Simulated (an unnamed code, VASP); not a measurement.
BP: VASP beside the unnamed code

File POSCAR:

```
BP
1.0
   -0.0226900000      2.2690000000      2.2690000000
    2.2463100000      0.0000000000      2.2463100000
    2.2690000000      2.2690000000     -0.0226900000
B P
1 1
Direct
    0.0000000000      0.0000000000      0.0000000000
    0.7500000000      0.7500000000      0.7500000000
```

Contents of INCAR.step1:

```
PREC = Accurate
ENCUT = 520
ISMEAR = 0
SIGMA = 0.05
LREAL = F
LASPH = T
NELM = 100
NBANDS = 11
GGA = PE
ALGO = Normal
EDIFF = 1E-4
LWAVE = T
LCHARG = F
```

The input INCAR.step2:

```
PREC = Accurate
ENCUT = 520
EDIFF = 1E-7
ISMEAR = 0
SIGMA = 0.05
LREAL = F
LASPH = T
NELM = 100
ALGO = Normal
ISIF = 2
LWAVE = F
LCHARG = F
METAGGA = R2SCAN
LMIXTAU = T
NBANDS = 11
ISTART = 1
```

The input KPOINTS:

```
Automatic mesh
0
Gamma
  10 10 10
```

Input for the unnamed code:

```yaml
crystal:
  lattice:
    - [-0.02269, 2.269, 2.269]
    - [2.24631, 0.0, 2.24631]
    - [2.269, 2.269, -0.02269]
  atoms:
    - { symbol: B, position: [0.0, 0.0, 0.0] }
    - { symbol: P, position: [0.75, 0.75, 0.75] }
basis:
  ecutwfc: 500
kpoints:
  mp_grid: { grid: [10, 10, 10] }
hamiltonian:
  xc: r2scan
scf:
  occupations: { method: gaussian, width: 0.05 }
output:
  forces: true
  stress: true
  eigenvalues: true
  write_density: true
  write_potential: true
  elf: true
  volumetric_format: npy
```

Change from the starting cell: strain -0.0200 x Voigt [0, 0, 0, 0, 1, 0], atoms carried along.

Alike in both runs: task single point; functional r2SCAN; k mesh 10 × 10 × 10; occupations gaussian, width 0.05 eV; no spin polarisation.

|  | VASP | unnamed code |
| --- | --- | --- |
| version | VASP 6.6.1 | unnamed code |
| potentials or method | VASP PAW PBE potentials, release 64 (B, P), cutoff 520 eV | scalar-relativistic, plane waves, PAW |
| valence electrons in the cell | 8 | 8 |

```csv
,VASP,unnamed code,unnamed code less VASP
gap on the k mesh at the Fermi level (eV),1.39,1.36,-0.029
least direct gap on the mesh (eV),3.40,3.36,-0.038
pressure (GPa),-0.6,-0.1,+0.50
"traceless stress, the component that is largest in VASP (GPa)",4.27,4.27,-0.002
rms of the force components (eV/Å),0.078,0.080,+0.0016
```

VASP's potentials were made for PBE, not for r2SCAN. Atom by atom the forces differ by 0.002 eV/Å (rms over components). With one functional, cell and mesh, what is left measures potentials, basis and numerics.

Cost of the runs:

|  | VASP | unnamed code |
| --- | --- | --- |
| wall time | not given | 19 s |
| run on | 1 core | 1 thread |
| processor | Intel Xeon Platinum 8175M (Skylake/Cascade Lake) | Intel Xeon at 2.5 GHz (Skylake/Cascade Lake) |
| launch command | `mpirun -np 1 vasp_std > vasp.out` | `dft run input.yaml --threads 1 --pin off --max-ram 2560MiB --backend cpu --events-out ev --progress --plain --runs-dir out` |

Each time is that of a single run on a shared host, so it is rough. A time includes anything else that the run computed. The unnamed code was a development build.
